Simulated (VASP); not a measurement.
# TiO2 in VASP: notebook, part 2 of 2

VASP 6.6.1.

## 4. Single point, PBE+U (atoms shifted along a free coordinate)

File INCAR:

```
SYSTEM = TiO2
PREC = Accurate
ENCUT = 520
EDIFF = 1E-7
ISMEAR = 0
SIGMA = 0.05
LREAL = .False.
LASPH = .True.
NELM = 150
ALGO = Normal
ISIF = 2
LWAVE = .False.
LCHARG = .False.
LMAXMIX = 4
LDAU = .True.
LDAUTYPE = 2
LDAUL = 2 -1
LDAUU = 4 0
LDAUJ = 0 0
LDAUPRINT = 1
GGA = PE
NBANDS = 33
```

File KPOINTS:

```
regular mesh
0
Gamma
  6 6 6
  0 0 0
```

File POSCAR:

```
TiO2
1.0
    2.7694294151     -2.7695063740     -0.0206655901
    2.7694294151      2.7695063740     -0.0206655901
   -2.7318590789      0.0000000000      5.0374958942
Ti O
2 4
Direct
    0.1250069486      0.8749930514      0.2500000000
    0.8749930514      0.1250069486      0.7500000000
    0.3455605588      0.0955838341      0.6911308395
    0.6544394412      0.9044161659      0.3088691605
    0.9044161659      0.6544394412      0.8088691605
    0.0955838341      0.3455605588      0.1911308395
```

On the command line:

```sh
cat potpaw_PBE.64/Ti_sv/POTCAR potpaw_PBE.64/O/POTCAR > POTCAR
mpirun -np 1 vasp_std > vasp.out
```

Run time: 3.7 min. Hardware: 1 thread of AMD EPYC 7R13, shared host; peak memory 0.28 GiB.

The run converged. Its results:

```
Free energy            : -47.7988 eV
Pressure               : -13.3 GPa
Largest force          : 1.500 eV/Å
Band gap on the k mesh : 1.93 eV (least direct gap 2.56 eV)
```

Forces in eV/Å, atoms in the order of the input:
```
Ti   0.000  0.000  0.000
Ti   0.000  0.000  0.000
O   -0.012  0.000 -1.500
O    0.012  0.000  1.500
O    0.012  0.000  1.500
O   -0.012  0.000 -1.500
```

Stress tensor (GPa, compression positive):
```
 -9.36   0.00  -0.09
  0.00  -9.35   0.00
 -0.09   0.00 -21.19
```

Levels at points of the mesh, in eV from the valence-band top:
| k point | band 21 | band 22 | band 23 | band 24 | band 25 | band 26 | band 27 | band 28 |
| --- | --- | --- | --- | --- | --- | --- | --- | --- |
| (0.00, 0.00, 0.00) | -0.99 | -0.99 | -0.67 | -0.67 | 1.93 | 2.48 | 2.88 | 2.88 |
| (0.50, 0.00, 0.00) | -1.89 | -1.59 | -1.11 | -0.94 | 2.66 | 2.86 | 3.04 | 3.27 |
| (0.50, 0.50, 0.00) | -2.43 | -2.43 | 0.00 | 0.00 | 3.05 | 3.05 | 3.41 | 3.41 |
| (0.00, 0.00, 0.50) | -1.55 | -1.55 | -0.48 | -0.48 | 2.20 | 2.20 | 2.87 | 2.87 |
| (0.50, 0.00, 0.50) | -1.89 | -1.59 | -1.11 | -0.94 | 2.66 | 2.86 | 3.04 | 3.27 |
| (0.50, 0.50, 0.50) | -2.43 | -2.43 | 0.00 | 0.00 | 3.05 | 3.05 | 3.41 | 3.41 |

Eigenvalues of the final occupation matrices:
| site | spin | trace | eigenvalues |
| --- | --- | --- | --- |
| site 1 d | 1 | 0.75 | 0.09 0.09 0.12 0.20 0.25 |
| site 1 d | 2 | 0.75 | 0.09 0.09 0.12 0.20 0.25 |
| site 2 d | 1 | 0.75 | 0.09 0.09 0.12 0.20 0.25 |
| site 2 d | 2 | 0.75 | 0.09 0.09 0.12 0.20 0.25 |

Caveat: the cell differs from its parent crystal (atoms shifted along a free coordinate); the stress differs along the axes, from -21 to -9 GPa; forces of over 1 eV/Å act on the atoms, so gaps and moduli don't describe the material at rest.

## 5. Single point, PBE+U (atoms shifted along a free coordinate)

File INCAR:

```
SYSTEM = TiO2
PREC = Accurate
ENCUT = 520
EDIFF = 1E-7
ISMEAR = 0
SIGMA = 0.05
LREAL = .FALSE.
LASPH = .TRUE.
NELM = 150
ALGO = Normal
ISIF = 2
LWAVE = .FALSE.
LCHARG = .FALSE.
LMAXMIX = 4
LDAU = .TRUE.
LDAUTYPE = 2
LDAUL = 2 -1
LDAUU = 4 0
LDAUJ = 0 0
LDAUPRINT = 1
GGA = PE
NBANDS = 33
```

File KPOINTS:

```
Automatic mesh
0
G
  6 6 6
  0 0 0
```

File POSCAR:

```
TiO2
1.0
    2.6701204572     -2.6701946565     -0.0199245427
    2.6701204572      2.6701946565     -0.0199245427
   -2.6338973555      0.0000000000      4.8568563500
Ti O
2 4
Direct
    0.1250069486      0.8749930514      0.2500000000
    0.8749930514      0.1250069486      0.7500000000
    0.3363578248      0.0863811001      0.6727253715
    0.6636421752      0.9136188999      0.3272746285
    0.9136188999      0.6636421752      0.8272746285
    0.0863811001      0.3363578248      0.1727253715
```

Potentials or basis: VASP PAW PBE potentials, release 64 (Ti_sv, O).

On the command line:

```sh
cat potpaw_PBE.64/Ti_sv/POTCAR potpaw_PBE.64/O/POTCAR > POTCAR
mpirun -np 1 vasp_std > vasp.out
```

OUTCAR:

```text
SYSTEM = TiO2
   PREC = Accurate
   ENCUT = 520
   EDIFF = 1E-7
   ISMEAR = 0
   LREAL = .FALSE.
   LASPH = .TRUE.
   NELM = 150
   ISIF = 2
   GGA = PE

 ion  position               nearest neighbor table
   1  0.125  0.875  0.250-   4 1.92   6 1.92   6 1.92   4 1.92   3 2.04   5 2.04
   2  0.875  0.125  0.750-   5 1.92   3 1.92   5 1.92   3 1.92   6 2.04   4 2.04
   3  0.336  0.086  0.673-   2 1.92   2 1.92   1 2.04
   4  0.664  0.914  0.327-   1 1.92   1 1.92   2 2.04
   5  0.914  0.664  0.827-   2 1.92   2 1.92   1 2.04
   6  0.086  0.336  0.173-   1 1.92   1 1.92   2 2.04

[... 1144 lines left out ...]
  -------------------------------------------------------------------------------------
  Total        5.4948457      5.4946382      0.6294698      0.0000000      0.0000000     -0.0361575
  in kB      127.6344985    127.6296797     14.6213494      0.0000000      0.0000000     -0.8398689
  external PRESSURE =      89.9618425 kB  Pullay stress =       0.0000000 kB

 VOLUME and BASIS-vectors are now :
 -----------------------------------------------------------------------------
  energy-cutoff  :      520.00
  volume of cell :       68.98
      direct lattice vectors                 reciprocal lattice vectors
     2.670120457 -2.670194657 -0.019924543     0.188018323 -0.187252266  0.101963272
     2.670120457  2.670194657 -0.019924543     0.188018323  0.187252266  0.101963272
    -2.633897355  0.000000000  4.856856350     0.001542635  0.000000000  0.206731077

 POSITION                                       TOTAL-FORCE (eV/Angst)
 -----------------------------------------------------------------------------------
      2.01165      2.00261      1.19429         0.000000      0.000119      0.000000
      0.69470     -2.00261      3.62272        -0.000000     -0.000119      0.000000
     -0.64313     -0.66749      3.25891        -0.003773     -0.000063     -0.534867
      3.34947      0.66749      1.55810         0.003773      0.000063      0.534867
      2.03252     -0.66749      3.98653         0.003773     -0.000063      0.534867
      0.67382      0.66749      0.83048        -0.003773      0.000063     -0.534867
 -----------------------------------------------------------------------------------
    total drift:                               -0.000000      0.000000      0.000000

  FREE ENERGIE OF THE ION-ELECTRON SYSTEM (eV)
  ---------------------------------------------------
  free  energy   TOTEN  =       -48.3580264666 eV

  energy  without entropy=      -48.3580264666  energy(sigma->0) =      -48.35802647
```

OSZICAR:

```text
N       E                     dE             d eps       ncg     rms          rms(c)
DAV:   1     0.679002297617E+03    0.67900E+03   -0.24456E+04  4488   0.170E+03
DAV:   2     0.355758436100E+02   -0.64343E+03   -0.59838E+03  4964   0.519E+02
DAV:   3    -0.611028507791E+02   -0.96679E+02   -0.95053E+02  6151   0.192E+02
DAV:   4    -0.672716051666E+02   -0.61688E+01   -0.61559E+01  6896   0.460E+01
DAV:   5    -0.675382083283E+02   -0.26660E+00   -0.26657E+00  5813   0.695E+00    0.321E+01
DAV:   6    -0.477877440343E+02    0.19750E+02   -0.82413E+01  6450   0.899E+01    0.919E+00
DAV:   7    -0.484178941751E+02   -0.63015E+00   -0.12547E+01  6011   0.240E+01    0.794E+00
DAV:   8    -0.483208094638E+02    0.97085E-01   -0.67098E-01  6388   0.694E+00    0.448E+00
DAV:   9    -0.483594073914E+02   -0.38598E-01   -0.42870E-01  5901   0.507E+00    0.105E+00
DAV:  10    -0.483623054347E+02   -0.28980E-02   -0.55731E-02  6219   0.177E+00    0.722E-01
DAV:  11    -0.483582159550E+02    0.40895E-02   -0.13686E-02  5555   0.143E+00    0.133E-01
DAV:  12    -0.483581128964E+02    0.10306E-03   -0.21365E-03  5758   0.358E-01    0.101E-01
DAV:  13    -0.483580481000E+02    0.64796E-04   -0.68977E-04  6090   0.219E-01    0.422E-02
DAV:  14    -0.483580270569E+02    0.21043E-04   -0.12074E-04  6179   0.111E-01    0.204E-02
DAV:  15    -0.483580260295E+02    0.10274E-05   -0.19569E-05  5447   0.386E-02    0.169E-03
DAV:  16    -0.483580264862E+02   -0.45667E-06   -0.10740E-06  5738   0.794E-03    0.899E-04
DAV:  17    -0.483580264666E+02    0.19580E-07   -0.95714E-08  3155   0.182E-03
   1 F= -.48358026E+02 E0= -.48358026E+02  d E =-.969159E-17
```

stdout:

```text
POSCAR found type information on POSCAR TiO
 POSCAR found :  2 types and       6 ions
 scaLAPACK will be used
 LDA part: xc-table for (Slater+PW92), standard interpolation
 POSCAR, INCAR and KPOINTS ok, starting setup
 FFT: planning ... GRIDC
 FFT: planning ... GRID_SOFT
 FFT: planning ... GRID
 WAVECAR not read
 entering main loop
```

Run time: 75 s. Hardware: 1 thread of Intel Xeon 6975P-C (Granite Rapids), shared host; peak memory 0.25 GiB.

What came out:

* Free energy: -48.3580 eV
* Pressure: 9.0 GPa
* Largest force: 0.535 eV/Å
* Band gap on the k mesh: 2.55 eV (least direct gap 3.01 eV)

Forces on the atoms (eV/Å):
```
Ti   0.000  0.000  0.000
Ti   0.000  0.000  0.000
O   -0.004  0.000 -0.535
O    0.004  0.000  0.535
O    0.004  0.000  0.535
O   -0.004  0.000 -0.535
```

Stress tensor (GPa, compression positive):
```
12.76  0.00 -0.08
 0.00 12.76  0.00
-0.08  0.00  1.46
```

Eigenvalues of the final occupation matrices:
```csv
site,spin,trace,eigenvalues
site 1 d,1,0.81,0.10 0.10 0.11 0.24 0.26
site 1 d,2,0.81,0.10 0.10 0.11 0.24 0.26
site 2 d,1,0.81,0.10 0.10 0.11 0.24 0.26
site 2 d,2,0.81,0.10 0.10 0.11 0.24 0.26
```

Caveat: the cell differs from its parent crystal (atoms shifted along a free coordinate); the stress differs along the axes, from 1 to 13 GPa.

## 6. Summary

| cell | gap on the mesh (eV) | pressure (GPa) | largest force (eV/Å) |
| --- | --- | --- | --- |
| a = 3.917, b = 3.917, c = 5.731 Å, angles 110.0, 110.0, 90.0°, 6 atoms, atomic positions A | 2.57 | -8.6 | 0.15 |
| a = 3.917, b = 3.917, c = 5.731 Å, angles 110.0, 110.0, 90.0°, 6 atoms, atomic positions B | 2.61 | 0.1 | 2.46 |
| a = 3.917, b = 3.917, c = 5.731 Å, angles 110.0, 110.0, 90.0°, 6 atoms, atomic positions C | 1.93 | -13.3 | 1.50 |
| a = 3.776, b = 3.776, c = 5.525 Å, angles 110.0, 110.0, 90.0°, 6 atoms, atomic positions D | 2.55 | 9.0 | 0.53 |

Alike in all rows: task single point; level PBE+U; potentials or basis VASP PAW PBE potentials, release 64 (Ti_sv, O); no spin polarisation; Ti d U = 4.0 eV; k mesh 6 × 6 × 6; cutoff (eV) 520; smearing gaussian 0.05 eV.

Caveats: forces of over 1 eV/Å act on the atoms, so gaps and moduli don't describe the material at rest (at least some runs); the cell stands under tension (at least some runs); the stress differs along the axes, from -7 to 14 GPa (at least some runs); the stress differs along the axes, from -21 to -9 GPa (at least some runs); the stress differs along the axes, from 1 to 13 GPa (at least some runs).

Total energies depend on the potentials used, so only differences within one code and one set of settings carry meaning.
